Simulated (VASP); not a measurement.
# AlCo (Pm-3m) in VASP: single point with PBE

Aim: the single point of AlCo with PBE.

All numbers are computed with VASP 6.6.1; they aren't measurements. Logs are shortened: lines on timing, memory, paths and dates and some standing lists are left out, and cuts for length are marked.

### 1 The cell of the first run

The structure is cubic, space group Pm-3m (No. 221). The conventional cell has a = 2.852 Å, b = 2.852 Å, c = 2.852 Å, α = 90.00°, β = 90.00°, γ = 90.00°. Within 3.3 Å of Co (site symmetry m-3m) lie 8 Al at 2.47 Å and 6 Co at 2.85 Å. Al (site symmetry m-3m) has 8 Co at 2.47 Å and 6 Al at 2.85 Å within 3.3 Å.

### 2 Single point, PBE

Input file INCAR:

```
  PREC = Accurate
  ENCUT = 600
  EDIFF = 1E-6
  ISMEAR = 0
  SIGMA = 0.1
  LREAL = False
  LASPH = True
  NELM = 120
  ALGO = Normal
  ISIF = 2
  LWAVE = False
  LCHARG = False
  GGA = PE
  NBANDS = 13
  GGA_COMPAT = False
```

Input file KPOINTS:

```
Automatic mesh
0
Gamma
  14 14 14
```

Input file POSCAR:

```
AlCo
1.0
    2.8517130911      0.0000000000      0.0000000000
    0.0000000000      2.8517130911      0.0000000000
    0.0000000000      0.0000000000      2.8517130911
Co Al
1 1
Direct
    0.0000000000      0.0000000000      0.0000000000
    0.5000000000      0.5000000000      0.5000000000
```

Potentials or basis: VASP PAW PBE potentials, release 64 (Co, Al).

Run with:

```bash
$ cat potpaw_PBE.64/Co/POTCAR potpaw_PBE.64/Al/POTCAR > POTCAR
$ mpirun -np 1 vasp_std > vasp.out
```

OUTCAR:

```text
PREC = Accurate
   ENCUT = 600
   EDIFF = 1E-6
   ISMEAR = 0
   LREAL = False
   LASPH = True
   NELM = 120
   ISIF = 2
   GGA = PE

 ion  position               nearest neighbor table
   1  0.000  0.000  0.000-   2 2.47   2 2.47   2 2.47   2 2.47   2 2.47   2 2.47   2 2.47   2 2.47

   2  0.500  0.500  0.500-   1 2.47   1 2.47   1 2.47   1 2.47   1 2.47   1 2.47   1 2.47   1 2.47

  LATTYP: Found a simple cubic cell.
 ALAT       =     2.8517130911

  Lattice vectors:

 A1 = (   2.8517130911,   0.0000000000,   0.0000000000)
 A2 = (   0.0000000000,   2.8517130911,   0.0000000000)
 A3 = (   0.0000000000,   0.0000000000,   2.8517130911)

Analysis of symmetry for initial positions (statically):
=====================================================================
 Subroutine PRICEL returns:
 Original cell was already a primitive cell.

 Routine SETGRP: Setting up the symmetry group for a
 simple cubic supercell.

 Subroutine GETGRP returns: Found 48 space group operations
 (whereof 48 operations were pure point group operations)
 out of a pool of 48 trial point group operations.

The static configuration has the point symmetry O_h .

Analysis of symmetry for dynamics (positions and initial velocities):
=====================================================================
 Subroutine PRICEL returns:
 Original cell was already a primitive cell.

 Routine SETGRP: Setting up the symmetry group for a
 simple cubic supercell.

 Subroutine GETGRP returns: Found 48 space group operations
 (whereof 48 operations were pure point group operations)
 out of a pool of 48 trial point group operations.

The dynamic configuration has the point symmetry O_h .

 Subroutine INISYM returns: Found 48 space group operations
 (whereof 48 operations are pure point group operations),
 and found     1 'primitive' translations

----------------------------------------------------------------------------------------

                                     Primitive cell

  volume of cell :      23.1909

  direct lattice vectors                    reciprocal lattice vectors
     2.851713091  0.000000000  0.000000000     0.350666413  0.000000000  0.000000000
     0.000000000  2.851713091  0.000000000     0.000000000  0.350666413  0.000000000
     0.000000000  0.000000000  2.851713091     0.000000000  0.000000000  0.350666413

  length of vectors
     2.851713091  2.851713091  2.851713091     0.350666413  0.350666413  0.350666413

  position of ions in fractional coordinates (direct lattice)
     0.000000000  0.000000000  0.000000000
     0.500000000  0.500000000  0.500000000

  ion indices of the primitive-cell ions
   primitive index   ion index
                 1           1
                 2           2

----------------------------------------------------------------------------------------

 KPOINTS: Automatic mesh

Automatic generation of k-mesh.
 Grid dimensions read from file:
 generate k-points for:   14   14   14

 Generating k-lattice:

  Cartesian coordinates                     Fractional coordinates (reciprocal lattice)
     0.025047601  0.000000000  0.000000000     0.071428571  0.000000000  0.000000000
     0.000000000  0.025047601  0.000000000     0.000000000  0.071428571  0.000000000
     0.000000000  0.000000000  0.025047601     0.000000000  0.000000000  0.071428571

  Length of vectors
     0.025047601  0.025047601  0.025047601

  Shift w.r.t. Gamma in fractional coordinates (k-lattice)
     0.000000000  0.000000000  0.000000000

 Subroutine IBZKPT returns following result:
 ===========================================

 Found    120 irreducible k-points:

 Following reciprocal coordinates:
            Coordinates               Weight
  0.000000  0.000000  0.000000      1.000000
  0.071429  0.000000  0.000000      6.000000
  0.142857  0.000000  0.000000      6.000000
  0.214286  0.000000  0.000000      6.000000
  0.285714  0.000000  0.000000      6.000000
  0.357143  0.000000  0.000000      6.000000
[... 16 lines left out ...]
  0.285714  0.214286  0.000000     24.000000
  0.357143  0.214286  0.000000     24.000000
 [... further k-points ...]
   k-points           NKPTS =    120   k-points in BZ     NKDIM =    120   number of bands    NBANDS=     13
   number of dos      NEDOS =    301   number of ions     NIONS =      2
   total plane-waves  NPLWV =  13824
   dimension x,y,z NGX =    24 NGY =   24 NGZ =   24
   dimension x,y,z NGXF=    48 NGYF=   48 NGZF=   48
   ions per type =               1   1
   NGX,Y,Z   is equivalent  to a cutoff of  13.99, 13.99, 13.99 a.u.
   NGXF,Y,Z  is equivalent  to a cutoff of  27.98, 27.98, 27.98 a.u.
 SYSTEM =  unknown system
   PREC   = accura    normal or accurate (medium, high low for compatibility)
   ISTART =      0    job   : 0-new  1-cont  2-samecut
   ICHARG =      2    charge: 1-file 2-atom 10-const
   ISPIN  =      1    spin polarized calculation?
   LNONCOLLINEAR =      F non collinear calculations
   LSORBIT =      F    spin-orbit coupling
   LASPH  =      T    aspherical Exc in radial PAW
   ENCUT  =  600.0 eV  44.10 Ry    6.64 a.u.   5.70  5.70  5.70*2*pi/ulx,y,z
   NELM   =    120;   NELMIN=  2; NELMDL= -5     # of ELM steps
   EDIFF  = 0.1E-05   stopping-criterion for ELM
   LREAL  =      F    real-space projection
[... 7 lines left out ...]
   TEBEG  =    0.0;   TEEND  =   0.0 temperature during run
   PSTRESS=    0.0 pullay stress
   NELECT =      12.0000    total number of electrons
   NUPDOWN=      -1.0000    fix difference up-down
   EMIN   =  10.00;   EMAX   =-10.00  energy-range for DOS
   EFERMI =   0.00;   METHOD = LEGACY
   ISMEAR =     0;   SIGMA  =   0.10  broadening in eV -4-tet -1-fermi 0-gaus
   EFERMI_NEDOS =   21; number of points for ismear=-14 and -15
   IALGO  =     38    algorithm
   IMIX   =      4    mixing-type and parameters
     AMIX     =   0.40;   BMIX     =  1.00
     AMIX_MAG =   1.60;   BMIX_MAG =  1.00
  volume/ion in A,a.u.               =      11.60        78.25
  Fermi-wavevector in a.u.,A,eV,Ry     =   1.314305  2.483676 23.502663  1.727397
  Thomas-Fermi vector in A             =   2.444567
   LORBIT       =      0    0 simple, 1 ext, 2 COOP (PROOUT), +10 PAW based schemes
   GGA     = PE    functional components
   LHFCALC =     F    Hartree Fock is set to
   AEXX    =    0.0000 exact exchange contribution
   IVDW    =     0    specifies the selected vdW correction
   LEPSILON=     F    determine dielectric tensor
   LRPA    =     F    only Hartree local field effects (RPA)
 non-spin polarized calculation
 Gauss-broadening in eV      SIGMA  =   0.10
  energy-cutoff  :      600.00
  volume of cell :       23.19
 maximum number of plane-waves:       804
 NGX is ok and might be reduce to    24

 number of electron      11.9999996 magnetization

 Free energy of the ion-electron system (eV)
  ---------------------------------------------------
  ext. energy  EPLUGINS =         0.00000000
  ---------------------------------------------------
  free energy    TOTEN  =       -11.99099003 eV

  energy without entropy =      -11.98744183  energy(sigma->0) =      -11.98921593

 E-fermi :  10.5623     XC(G=0): -12.2563

 val. band max:       10.5568343081   @ k =   0.5000   0.3571   0.0714
 cond. band min:      10.6305894863   @ k =   0.5000   0.2857   0.0000
 fundamental gap:      0.0737551782
 Fermi energy:        10.5622530335

 k-point     1 :       0.0000    0.0000    0.0000
  band No.  band energies     occupation
      1      -0.5119      2.00000
      2       7.5993      2.00000
      3       7.5993      2.00000
      4       9.7093      2.00000
      5       9.7093      2.00000
      6       9.7093      2.00000
      7      16.5064      0.00000
      8      16.5064      0.00000
      9      16.5064      0.00000
     10      19.2769      0.00000
     11      19.2769      0.00000
     12      25.6681      0.00000
     13      32.1466      0.00000

 k-point     2 :       0.0714    0.0000    0.0000
  band No.  band energies     occupation
      1      -0.4153      2.00000
      2       7.5897      2.00000
      3       7.6261      2.00000
      4       9.6572      2.00000
      5       9.6572      2.00000
      6       9.7147      2.00000
      7      15.5846      0.00000
      8      16.6415      0.00000
      9      16.6415      0.00000
     10      19.2646      0.00000
     11      20.1272      0.00000
     12      25.9823      0.00000
     13      31.0568      0.00000

 k-point     3 :       0.1429    0.0000    0.0000
  band No.  band energies     occupation
      1      -0.1271      2.00000
      2       7.5328      2.00000
      3       7.7023      2.00000
      4       9.5179      2.00000
      5       9.5179      2.00000
      6       9.7300      2.00000
      7      14.0501      0.00000
      8      17.0308      0.00000
      9      17.0308      0.00000
     10      19.2284      0.00000
     11      21.4176      0.00000
     12      26.9714      0.00000
     13      29.3292      0.00000
[... 305 lines left out ...]
 k-point    23 :       0.2857    0.2143    0.0000
  band No.  band energies     occupation
      1       1.8043      2.00000
      2       7.2213      2.00000
      3       7.8355      2.00000
      4       8.7819      2.00000
      5       9.1993      2.00000
      6       9.4452      2.00000
      7      11.9420      0.00000
      8      14.3921      0.00000
      9      19.4550      0.00000
     10      19.9192      0.00000
     11      22.8255      0.00000
     12      26.5103      0.00000
     13      26.9349      0.00000

 k-point    24 :       0.3571    0.2143    0.0000
  band No.  band energies     occupation
      1       2.5815      2.00000
      2       6.4995      2.00000
      3       8.0422      2.00000
      4       8.7136      2.00000
      5       9.0524      2.00000
      6       9.4699      2.00000
      7      11.2070      0.00000
      8      15.0058      0.00000
      9      18.9394      0.00000
     10      20.3428      0.00000
     11      22.6724      0.00000
     12      25.0561      0.00000
     13      27.3384      0.00000

 [... further k-points ...]

------------------------ aborting loop because EDIFF is reached ----------------------------------------

  FORCE on cell =-STRESS in cart. coord.  units (eV):
  Direction    XX          YY          ZZ          XY          YZ          ZX
  --------------------------------------------------------------------------------------
  -------------------------------------------------------------------------------------
  Total       -0.0032058     -0.0032058     -0.0032058      0.0000000     -0.0000000      0.0000000
  in kB       -0.2214787     -0.2214787     -0.2214787      0.0000000     -0.0000000      0.0000000
  external PRESSURE =      -0.2214787 kB  Pullay stress =       0.0000000 kB

 VOLUME and BASIS-vectors are now :
 -----------------------------------------------------------------------------
  energy-cutoff  :      600.00
  volume of cell :       23.19
      direct lattice vectors                 reciprocal lattice vectors
     2.851713091  0.000000000  0.000000000     0.350666413  0.000000000  0.000000000
     0.000000000  2.851713091  0.000000000     0.000000000  0.350666413  0.000000000
     0.000000000  0.000000000  2.851713091     0.000000000  0.000000000  0.350666413

 POSITION                                       TOTAL-FORCE (eV/Angst)
 -----------------------------------------------------------------------------------
      0.00000      0.00000      0.00000         0.000000      0.000000      0.000000
      1.42586      1.42586      1.42586         0.000000      0.000000      0.000000
 -----------------------------------------------------------------------------------
    total drift:                                0.000000      0.000000      0.000000

  FREE ENERGIE OF THE ION-ELECTRON SYSTEM (eV)
  ---------------------------------------------------
  free  energy   TOTEN  =       -11.9909900301 eV

  energy  without entropy=      -11.9874418333  energy(sigma->0) =      -11.98921593
```

Run time: 34 s. Hardware: 1 thread of Intel Xeon 8481C, shared host; peak memory 0.17 GiB.

What came out:

```
Free energy            : -11.9910 eV
Pressure               : 0.0 GPa
Band gap on the k mesh : zero (bands 6 and 7 overlap by 2.63 eV)
```

Caveat: the run has no spin polarisation.

The gap in the log of VASP goes by the Fermi energy; the results here count the filled bands.